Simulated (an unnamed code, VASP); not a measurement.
BN in VASP and in the unnamed code

POSCAR

```
BN
1.0
    2.5509450013      0.0000000000      0.0000000000
   -1.2754725006      2.2091831748      0.0000000000
    0.0000000000      0.0000000000      6.8733081719
B N
2 2
Direct
    0.3333333333      0.6666666667      0.2500000000
    0.6666666667      0.3333333333      0.7500000000
    0.3333333333      0.6666666667      0.7500000000
    0.6666666667      0.3333333333      0.2500000000
```

INCAR.step1

```
ALGO = Normal
EDIFF = 1E-4
ENCUT = 520
GGA = PE
ISMEAR = 0
LASPH = True
LCHARG = False
LREAL = False
LWAVE = True
NBANDS = 16
NELM = 60
PREC = Accurate
SIGMA = 0.02
```

The input INCAR.step2:

```
ALGO = Normal
EDIFF = 1E-7
ENCUT = 520
ISIF = 2
ISMEAR = 0
ISTART = 1
LASPH = True
LCHARG = False
LMIXTAU = True
LREAL = False
LWAVE = False
METAGGA = R2SCAN
NBANDS = 16
NELM = 60
PREC = Accurate
SIGMA = 0.02
```

The input KPOINTS:

```
k-points
0
Gamma
  12 12 4
```

Input for the unnamed code:

```yaml
crystal:
  lattice:
    - [2.5509450013, 0.0, 0.0]
    - [-1.2754725006, 2.2091831748, 0.0]
    - [0.0, 0.0, 6.8733081719]
  atoms:
    - { symbol: B, position: [0.3333333333, 0.6666666667, 0.25] }
    - { symbol: B, position: [0.6666666667, 0.3333333333, 0.75] }
    - { symbol: "N", position: [0.3333333333, 0.6666666667, 0.75] }
    - { symbol: "N", position: [0.6666666667, 0.3333333333, 0.25] }
basis:
  ecutwfc: 500
kpoints:
  mp_grid: { grid: [12, 12, 4] }
  band_path: { path: [VBM, CBM], npoints: 2 }
hamiltonian:
  xc: r2scan
scf:
  occupations: { method: gaussian, width: 0.02 }
output:
  forces: true
  stress: true
  eigenvalues: true
checkpoint:
  read: start.run
  write: ck
  compress: false
  write_wavefunctions: false
  write_every: 100000
```

Alike in both runs: task single point; functional r2SCAN; k mesh 12 × 12 × 4; occupations gaussian, width 0.02 eV; no spin polarisation.

|  | VASP | unnamed code |
| --- | --- | --- |
| version | VASP 6.6.1 | unnamed code |
| potentials or method | VASP PAW PBE potentials, release 64 (B, N) | scalar-relativistic, plane waves, PAW |
| plane-wave cutoff (eV) | 520 | 500 |
| valence electrons in the cell | 16 | 16 |

The unnamed code gave:

- gap on the k mesh at the Fermi level (eV): 4.78
- least direct gap on the mesh (eV): 5.15
- pressure (GPa): -13.0
- traceless stress, the component that is largest in VASP (GPa): 13.02

Task: Estimate VASP's values.

Result: gap on the k mesh at the Fermi level (eV): 4.82; least direct gap on the mesh (eV): 5.21; pressure (GPa): -12.7; traceless stress, the component that is largest in VASP (GPa): 12.42.

VASP's potentials were made for PBE, not for r2SCAN.

How long it took:

- unnamed code: 8.7 s of wall time on 1 thread of an Arm Neoverse V1, started by `dft run input.yaml --threads 1 --pin off --max-ram 2560MiB --backend cpu --events-out ev --progress --plain --runs-dir out`.

Each time is that of a single run on a host shared with other jobs, which can slow it. A time includes anything else that the run computed. The unnamed code was a development build. These times show the scale of the cost.
